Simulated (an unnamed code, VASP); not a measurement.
Two plane-wave programs on GaSb

```xyz
2
Lattice="0.0306 3.0743 3.0743 3.0743 0.0306 3.0743 3.0743 3.0743 0.0306" Properties=species:S:1:pos:R:3 pbc="T T T"
Ga    0.0000    0.0000    0.0000
Sb    1.5448    1.5448    1.5448
```

Alike in both runs: task single point; functional r2SCAN; k mesh 6 × 6 × 6; occupations gaussian, width 0.02 eV; no spin polarisation.

|  | VASP | unnamed code |
| --- | --- | --- |
| version | VASP 6.6.1 | unnamed code |
| potentials or method | VASP PAW PBE potentials, release 64 (Ga_d, Sb), cutoff 520 eV | plane waves, PAW |
| valence electrons in the cell | 18 | 28 |

VASP gave:

```
pressure (GPa)                                                : 0.5
traceless stress, the component that is largest in VASP (GPa) : -0.59
```

Task: Which values does the unnamed code return?

Result: Pressure (GPa): 0.4; traceless stress, the component that is largest in VASP (GPa): -0.58.

VASP's potentials were made for PBE, not for r2SCAN. VASP's potentials hold 18 valence electrons a cell and the unnamed code's 28, so a difference there can come from the potentials and not from the codes.

Neither program's run includes spin-orbit coupling.
